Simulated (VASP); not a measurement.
Runs of VASP 6.6.1 on HfB. The structure is that of space group Fm-3m (No. 225), or close to it. The cells are those of the table. 

```csv
task,level,potentials or basis,cell,cutoff (eV),gap on the mesh (eV),pressure (GPa)
electric field gradients,PBEsol,"VASP PAW PBE potentials, release 64 (Hf_pv, B)","a = 3.267 Å, angles 60.0°, 2 atoms",420,none,(a)
single point,r2SCAN,"VASP PAW PBE potentials, release 64 (Hf_pv, B)","a = 3.310 Å, angles 60.0°, 2 atoms",550,none,19.2
single point,r2SCAN,"VASP PAW PBE potentials, release 64 (Hf_pv, B)","a = 3.267 Å, angles 60.0°, 2 atoms",550,none,29.7
electric field gradients,LDA,"VASP PAW LDA potentials, release 64 (Hf_pv, B)","a = 3.267 Å, angles 60.0°, 2 atoms",420,none,20.0
electric field gradients,r2SCAN,"VASP PAW PBE potentials, release 64 (Hf_pv, B)","a = 3.310 Å, angles 60.0°, 2 atoms",460,none,19.2
```

Alike in all rows: no spin polarisation; k mesh 15 × 15 × 15; smearing fermi-dirac 0.05 eV.

Task: Fill in the values left out.

Result: (a) 24.6.

Caveats: the cell stands under pressure; spin-orbit coupling is left out, which moves the levels of the heavy elements; an odd number of electrons without spin polarisation forces a metal; a magnetic or distorted state may lie lower; the PAW data sets were made with another functional, which shifts forces and pressure a little (at least some runs).

A k mesh can miss the band edges, and the runs leave out spin-orbit coupling on Hf.

A gap of «none» marks levels without a gap at the run's occupations.

Timing: 5 timed runs behind this (inputs of 2 atoms) needed 17 s to 3.9 min of wall time each (median 98 s), on one MPI rank of AMD EPYC (Zen 4) or Intel Xeon 8481C. Launch command: `mpirun -np 1 vasp_std > vasp.out`. The hosts were shared with other jobs.
